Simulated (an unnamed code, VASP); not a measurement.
One calculation of As, two programs

Contents of POSCAR:

```
As
1.0
    1.8807968987      1.0858785957      3.5140619945
   -1.8807968987      1.0858785957      3.5140619945
    0.0000000000     -2.1717571915      3.5140619945
As
2
Direct
    0.2260000000      0.2260000000      0.2260000000
    0.7740000000      0.7740000000      0.7740000000
```

File INCAR.step1:

```
SYSTEM = As
PREC = Accurate
ENCUT = 520
EDIFF = 1E-5
ISMEAR = -1
SIGMA = 0.05
LREAL = .False.
LASPH = .True.
NELM = 150
ALGO = Normal
ISIF = 2
LWAVE = .True.
LNONCOLLINEAR = .True.
MAGMOM = 0 0 0 0 0 0
LORBIT = 11
LSORBIT = .True.
GGA_COMPAT = .False.
LORBMOM = .True.
GGA = PE
NBANDS = 22
```

File INCAR.step2:

```
SYSTEM = As
PREC = Accurate
ENCUT = 520
EDIFF = 1E-7
ISMEAR = -1
SIGMA = 0.05
LREAL = .False.
LASPH = .True.
NELM = 150
ALGO = Normal
ISIF = 2
LWAVE = .False.
LCHARG = .True.
LNONCOLLINEAR = .True.
MAGMOM = 0 0 0 0 0 0
LORBIT = 11
LSORBIT = .True.
GGA_COMPAT = .False.
LORBMOM = .True.
GGA = PE
LHFCALC = .True.
HFSCREEN = 0.2079
PRECFOCK = Normal
LVHAR = .True.
ISTART = 1
NBANDS = 22
```

The input KPOINTS:

```
regular mesh
0
Gamma
  4 4 4
  0 0 0
```

input

```
crystal:
  lattice:
    - [1.8807968987, 1.0858785957, 3.5140619945]
    - [-1.8807968987, 1.0858785957, 3.5140619945]
    - [0.0, -2.1717571915, 3.5140619945]
  atoms:
    - { symbol: As, position: [0.226, 0.226, 0.226] }
    - { symbol: As, position: [0.774, 0.774, 0.774] }
hamiltonian:
  xc: hse06
  pseudopotentials: { kind: paw_fr }
magnetization:
  noncollinear: true
  spin_orbit: true
kpoints:
  mp_grid: { grid: [4, 4, 4] }
scf:
  occupations: { method: fermi_dirac, width: 0.05 }
output:
  forces: true
  stress: true
  eigenvalues: true
```

Alike in both runs: task single point; functional HSE06; k mesh 4 × 4 × 4; occupations fermi-dirac, width 0.05 eV; non-collinear spin, spin-orbit coupling.

|  | VASP | unnamed code |
| --- | --- | --- |
| version | VASP 6.6.1 | unnamed code |
| potentials or method | VASP PAW PBE potentials, release 64 (As) | unnamed-code PAW |
| plane-wave cutoff (eV) | 520 | 420 |
| valence electrons in the cell | 10 | 30 |

The unnamed code gave:

```
pressure (GPa)                                                : 1.0
traceless stress, the component that is largest in VASP (GPa) : -1.62
rms of the force components (eV/Å)                            : 0.097
```

Problem. Which values does VASP return?

Solution. Pressure (GPa): 0.7; traceless stress, the component that is largest in VASP (GPa): -1.53; rms of the force components (eV/Å): 0.102.

Atom by atom the forces differ by 0.004 eV/Å (rms over components). The functional is the same, so the differences come from potentials, cutoffs and numerics. VASP's potentials hold 10 valence electrons a cell and the unnamed code's 30, so a difference there can come from the potentials and not from the codes.

The k mesh is coarse, so the values compare programs but aren't converged.

How long it took:

- unnamed code: 68 s of wall time on 1 NVIDIA H100 GPU, with 2 threads of an AMD EPYC 7R13 (Zen 3).

Each time is that of a single run on a shared host, so it is rough. A run may also have computed things that aren't shown. The unnamed code was a development build. These times show the scale of the cost.
